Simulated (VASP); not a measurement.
# Ag in VASP: single point with RPBE

Aim: the single point of Ag with RPBE.

Program: VASP 6.6.1. These are calculated values, not measurements. Logs are shortened: lines on timing, memory, paths and dates and some standing lists are left out, and cuts for length are marked.

### Step 1. The cell of the first run

The cell holds a molecule in a box, 1 atom: a = 15.000 Å, b = 15.500 Å, c = 16.000 Å, α = 90.00°, β = 90.00°, γ = 90.00°.

### Step 2. Single point, RPBE, collinear spin

Contents of INCAR:

```
SYSTEM = Ag
ALGO = Normal
EDIFF = 1E-6
ENCUT = 400
GGA = RP
GGA_COMPAT = .False.
ISIF = 2
ISMEAR = 0
ISPIN = 2
ISYM = 0
LASPH = .True.
LCHARG = .True.
LELF = .True.
LMAXMIX = 4
LORBIT = 11
LREAL = .False.
LVHAR = .True.
LWAVE = .False.
MAGMOM = 1
NBANDS = 16
NELM = 200
NELMDL = -8
PREC = Accurate
SIGMA = 0.005
```

Contents of KPOINTS:

```
k-points
0
Gamma
  1 1 1
  0 0 0
```

Contents of POSCAR:

```
Ag
1.0
   15.0000000000      0.0000000000      0.0000000000
    0.0000000000     15.5000000000      0.0000000000
    0.0000000000      0.0000000000     16.0000000000
Ag
1
Direct
    0.5000000000      0.5000000000      0.5000000000
```

Potentials or basis: VASP PAW PBE potentials, release 64 (Ag).

The run is started by

```bash
> cat potpaw_PBE.64/Ag/POTCAR > POTCAR
> mpirun -np 1 vasp_gam > vasp.out
```

OUTCAR:

```text
SYSTEM = Ag
   EDIFF = 1E-6
   ENCUT = 400
   GGA = RP
   ISIF = 2
   ISMEAR = 0
   ISPIN = 2
   ISYM = 0
   LASPH = .True.
   LORBIT = 11
   LREAL = .False.
   NELM = 200
   NELMDL = -8
   PREC = Accurate

 ion  position               nearest neighbor table
   1  0.500  0.500  0.500-

IMPORTANT INFORMATION: All symmetrisations will be switched off!
NOSYMM: (Re-)initialisation of all symmetry stuff for point group C_1.

----------------------------------------------------------------------------------------

                                     Primitive cell

  volume of cell :    3720.0000

  direct lattice vectors                    reciprocal lattice vectors
    15.000000000  0.000000000  0.000000000     0.066666667  0.000000000  0.000000000
     0.000000000 15.500000000  0.000000000     0.000000000  0.064516129  0.000000000
     0.000000000  0.000000000 16.000000000     0.000000000  0.000000000  0.062500000

  length of vectors
    15.000000000 15.500000000 16.000000000     0.066666667  0.064516129  0.062500000

  position of ions in fractional coordinates (direct lattice)
     0.500000000  0.500000000  0.500000000

  ion indices of the primitive-cell ions
   primitive index   ion index
                 1           1

----------------------------------------------------------------------------------------

 KPOINTS: k-points

Automatic generation of k-mesh.
 Grid dimensions read from file:
 generate k-points for:    1    1    1

 Generating k-lattice:

  Cartesian coordinates                     Fractional coordinates (reciprocal lattice)
     0.066666667  0.000000000  0.000000000     1.000000000  0.000000000  0.000000000
     0.000000000  0.064516129  0.000000000     0.000000000  1.000000000  0.000000000
     0.000000000  0.000000000  0.062500000     0.000000000  0.000000000  1.000000000

  Length of vectors
     0.066666667  0.064516129  0.062500000

  Shift w.r.t. Gamma in fractional coordinates (k-lattice)
     0.000000000  0.000000000  0.000000000

 Subroutine IBZKPT returns following result:
 ===========================================

 Found      1 irreducible k-points:

 Following reciprocal coordinates:
            Coordinates               Weight
  0.000000  0.000000  0.000000      1.000000
   k-points           NKPTS =      1   k-points in BZ     NKDIM =      1   number of bands    NBANDS=     16
   number of dos      NEDOS =    301   number of ions     NIONS =      1
   total plane-waves  NPLWV = ******
   dimension x,y,z NGX =    98 NGY =  108 NGZ =  108
   dimension x,y,z NGXF=   196 NGYF=  216 NGZF=  216
   ions per type =               1
   NGX,Y,Z   is equivalent  to a cutoff of  10.86, 11.58, 11.22 a.u.
   NGXF,Y,Z  is equivalent  to a cutoff of  21.72, 23.17, 22.44 a.u.
 SYSTEM =  Ag
   PREC   = accura    normal or accurate (medium, high low for compatibility)
   ISTART =      0    job   : 0-new  1-cont  2-samecut
   ICHARG =      2    charge: 1-file 2-atom 10-const
   ISPIN  =      2    spin polarized calculation?
   LNONCOLLINEAR =      F non collinear calculations
   LSORBIT =      F    spin-orbit coupling
   LASPH  =      T    aspherical Exc in radial PAW
   ENCUT  =  400.0 eV  29.40 Ry    5.42 a.u.  24.46 25.28 26.09*2*pi/ulx,y,z
   NELM   =    200;   NELMIN=  2; NELMDL= -8     # of ELM steps
   EDIFF  = 0.1E-05   stopping-criterion for ELM
   LREAL  =      F    real-space projection
   EDIFFG = 0.1E-04   stopping-criterion for IOM
   NSW    =      0    number of steps for IOM
   IBRION =     -1    ionic relax: 0-MD 1-quasi-New 2-CG
   NFREE  =      0    steps in history (QN), initial steepest desc. (CG)
   ISIF   =      2    stress and relaxation
   ISYM   =      0    0-nonsym 1-usesym 2-fastsym
   POTIM  = 0.5000    time-step for ionic-motion
   TEBEG  =    0.0;   TEEND  =   0.0 temperature during run
   PSTRESS=    0.0 pullay stress
   NELECT =      11.0000    total number of electrons
   NUPDOWN=      -1.0000    fix difference up-down
   EMIN   =  10.00;   EMAX   =-10.00  energy-range for DOS
   EFERMI =   0.00;   METHOD = LEGACY
   ISMEAR =     0;   SIGMA  =   0.01  broadening in eV -4-tet -1-fermi 0-gaus
   EFERMI_NEDOS =   21; number of points for ismear=-14 and -15
   IALGO  =     38    algorithm
   IMIX   =      4    mixing-type and parameters
     AMIX     =   0.40;   BMIX     =  1.00
     AMIX_MAG =   1.60;   BMIX_MAG =  1.00
  volume/ion in A,a.u.               =    3720.00     25103.80
  Fermi-wavevector in a.u.,A,eV,Ry     =   0.234977  0.444042  0.751233  0.055214
  Thomas-Fermi vector in A             =   1.033633
   LORBIT       =     11    0 simple, 1 ext, 2 COOP (PROOUT), +10 PAW based schemes
   GGA     = RP    functional components
   LHFCALC =     F    Hartree Fock is set to
   AEXX    =    0.0000 exact exchange contribution
   IVDW    =     0    specifies the selected vdW correction
   LEPSILON=     F    determine dielectric tensor
   LRPA    =     F    only Hartree local field effects (RPA)
 spin polarized calculation
 Gauss-broadening in eV      SIGMA  =   0.01
  energy-cutoff  :      400.00
  volume of cell :     3720.00
 maximum number of plane-waves:     33758
 NGX is ok and might be reduce to    98

 number of electron      10.9999997 magnetization       1.0000000

 Free energy of the ion-electron system (eV)
  ---------------------------------------------------
  ext. energy  EPLUGINS =         0.00000000
  ---------------------------------------------------
  free energy    TOTEN  =        -0.19097461 eV

  energy without entropy =       -0.19097461  energy(sigma->0) =       -0.19097461

 E-fermi :  -4.5269     XC(G=0):  -0.2584

 val. band max:       -4.5716078036   @ k =   0.0000   0.0000   0.0000
 cond. band min:      -3.8409759754   @ k =   0.0000   0.0000   0.0000
 fundamental gap:      0.7306318282
 Fermi energy:        -4.5268905995

 spin component 1

 k-point     1 :       0.0000    0.0000    0.0000
  band No.  band energies     occupation
      1      -7.3770      1.00000
      2      -7.3770      1.00000
      3      -7.3770      1.00000
      4      -7.3770      1.00000
      5      -7.3770      1.00000
      6      -4.5716      1.00000
      7      -0.8969      0.00000
      8      -0.8957      0.00000
      9      -0.8940      0.00000
     10      -0.1502      0.00000
     11       0.4715      0.00000
     12       0.5030      0.00000
     13       0.5468      0.00000
     14       0.6421      0.00000
     15       0.6764      0.00000
     16       0.7152      0.00000
 Fermi energy:        -4.5268905995

 spin component 2

 k-point     1 :       0.0000    0.0000    0.0000
  band No.  band energies     occupation
      1      -7.1673      1.00000
      2      -7.1673      1.00000
      3      -7.1673      1.00000
      4      -7.1673      1.00000
      5      -7.1673      1.00000
      6      -3.8410      0.00000
      7      -0.2555      0.00000
      8      -0.2537      0.00000
      9      -0.2510      0.00000
     10       0.0727      0.00000
     11       0.6348      0.00000
     12       0.6746      0.00000
     13       0.7541      0.00000
     14       0.7841      0.00000
     15       0.7955      0.00000
     16       0.8385      0.00000

------------------------ aborting loop because EDIFF is reached ----------------------------------------

  FORCE on cell =-STRESS in cart. coord.  units (eV):
  Direction    XX          YY          ZZ          XY          YZ          ZX
  --------------------------------------------------------------------------------------
  -------------------------------------------------------------------------------------
  Total       -0.0592082     -0.0592147     -0.0608659     -0.0000000     -0.0000000     -0.0000000
  in kB       -0.0255006     -0.0255034     -0.0262145     -0.0000000     -0.0000000     -0.0000000
  external PRESSURE =      -0.0257395 kB  Pullay stress =       0.0000000 kB

 VOLUME and BASIS-vectors are now :
 -----------------------------------------------------------------------------
  energy-cutoff  :      400.00
  volume of cell :     3720.00
      direct lattice vectors                 reciprocal lattice vectors
    15.000000000  0.000000000  0.000000000     0.066666667  0.000000000  0.000000000
     0.000000000 15.500000000  0.000000000     0.000000000  0.064516129  0.000000000
     0.000000000  0.000000000 16.000000000     0.000000000  0.000000000  0.062500000

 POSITION                                       TOTAL-FORCE (eV/Angst)
 -----------------------------------------------------------------------------------
      7.50000      7.75000      8.00000         0.000000     -0.000000      0.000000
 -----------------------------------------------------------------------------------
    total drift:                                0.000000     -0.000000      0.000000

  FREE ENERGIE OF THE ION-ELECTRON SYSTEM (eV)
  ---------------------------------------------------
  free  energy   TOTEN  =        -0.1909746102 eV

  energy  without entropy=       -0.1909746102  energy(sigma->0) =       -0.19097461

 total charge

# of ion       s       p       d       tot
------------------------------------------
    1        0.368   0.000   9.342   9.710

 magnetization (x)

# of ion       s       p       d       tot
------------------------------------------
    1        0.368   0.000  -0.022   0.346
```

Run time: 6.6 min. Hardware: 1 thread of Intel Xeon 8481C, shared host; peak memory 2.4 GiB.

Results:

* Free energy: -0.1910 eV
* Gap between the frontier levels: 0.73 eV
* Net moment: 1.00 μB per cell
* Site moments: Ag +0.35 μB
* Valence electrons inside the program's atomic spheres: Ag 9.71

Caveat: the PAW data sets were made with another functional, which shifts forces and pressure a little.
